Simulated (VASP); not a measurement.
CuB17N17 (a cell with a defect): single point with LDA

The system is CuB17N17 (a cell with a defect).

```xyz
35
Lattice="7.4650 0.0000 0.0000 -3.7325 6.4649 0.0000 0.0000 0.0000 6.4955" Properties=species:S:1:pos:R:3 pbc="T T T"
B     0.0041    1.4368    1.6251
B     1.2244    0.8154    4.8581
B    -1.2395    3.5895    1.6267
B    -0.0465    2.9483    4.8468
B    -2.4858    5.7456    1.6255
B    -1.2689    5.1135    4.8736
B     2.4921    1.4376    1.6258
B     3.7201    0.8001    4.8883
B     1.2492    3.5905    1.6279
B     0.0057    5.7454    1.6252
B     1.2158    5.0351    4.8597
B     4.9810    1.4362    1.6286
B     6.1990    0.7305    4.8717
B     3.7352    3.5904    1.6280
B     4.9780    2.9472    4.9009
B     2.4926    5.7444    1.6273
B     3.7288    5.0412    4.8921
N    -0.0493    1.4826    4.8481
N     1.2435    0.7195    1.6222
N    -1.2611    3.6743    4.8746
N    -0.0004    2.8744    1.6227
N    -2.5106    5.8415    4.8744
N    -1.2442    5.0303    1.6253
N     3.7326    0.7199    1.6274
N     1.1621    3.6299    4.8233
N     2.4883    2.8748    1.6273
N    -0.0158    5.8300    4.8711
N     1.2442    5.0304    1.6247
N     4.9872    1.4761    4.8943
N     6.2211    0.7198    1.6276
N     3.7802    3.6345    4.9286
N     4.9771    2.8744    1.6317
N     2.4728    5.7629    4.8758
N     3.7326    5.0302    1.6278
Cu    2.4722    2.2729    4.8768
```

| Property | Result |
| --- | --- |
| Program | VASP 6.6.1 |
| Task | single point |
| Functional | LDA |
| Potentials or basis | VASP PAW LDA potentials, release 64 (B, N, Cu) |
| Cutoff | 520 eV |
| k mesh | 1 × 1 × 1, shifted |
| Occupations | fermi-dirac, width 0.01 eV |
| Spin | no spin polarisation |
| Dipole correction | no |
| Charge | -1 |
| Further INCAR settings | LREAL = Auto; ALGO = Normal; EDIFF = 1e-06; NBANDS = 96; NELECT = 148.0 |

```json
{"Largest force": "0.356 eV/Å"}
```

Forces on the atoms (eV/Å):
```
B   -0.177  0.089  0.001
B   -0.223 -0.125 -0.007
B   -0.209  0.128 -0.001
B    0.267 -0.057 -0.009
B   -0.176  0.099 -0.003
B    0.205 -0.096 -0.002
B   -0.172  0.119 -0.007
B    0.046  0.072  0.007
B   -0.158  0.113  0.004
B   -0.179  0.124  0.003
B    0.095 -0.122 -0.031
B   -0.189  0.111 -0.003
B    0.229  0.000  0.007
B   -0.177  0.105 -0.030
B    0.198 -0.111 -0.002
B   -0.181  0.108 -0.008
B   -0.145 -0.122  0.005
N   -0.026 -0.170  0.025
N    0.182 -0.093  0.013
N   -0.327  0.140 -0.002
N    0.186 -0.112  0.008
N    0.126  0.033 -0.002
N    0.177 -0.119  0.003
N    0.189 -0.120  0.004
N   -0.048 -0.041  0.027
N    0.167 -0.123  0.009
N   -0.111  0.113  0.022
N    0.170 -0.109 -0.001
N   -0.099  0.048 -0.014
N    0.167 -0.101 -0.004
N   -0.076 -0.004 -0.017
N    0.184 -0.113 -0.003
N   -0.119  0.103 -0.003
N    0.183 -0.103  0.019
Cu   0.021  0.338 -0.006
```

Levels at points of the mesh, in eV from the Fermi level:
```
           k point  band 71  band 72  band 73  band 74  band 75  band 76  band 77  band 78
(0.25, 0.25, 0.25)    -1.49    -1.31    -1.03    -0.30     2.14     2.65     2.76     2.90
```

It took 5.9 min on 1 thread of Intel(R) Xeon(R) Processor (Emerald Rapids), with other jobs on the host, peak memory 0.36 GiB.

Caveat: the cell carries a net charge on a neutralising background, which shifts energy and pressure; the cell is charged against a uniform background, so pressure and absolute levels hang on convention.
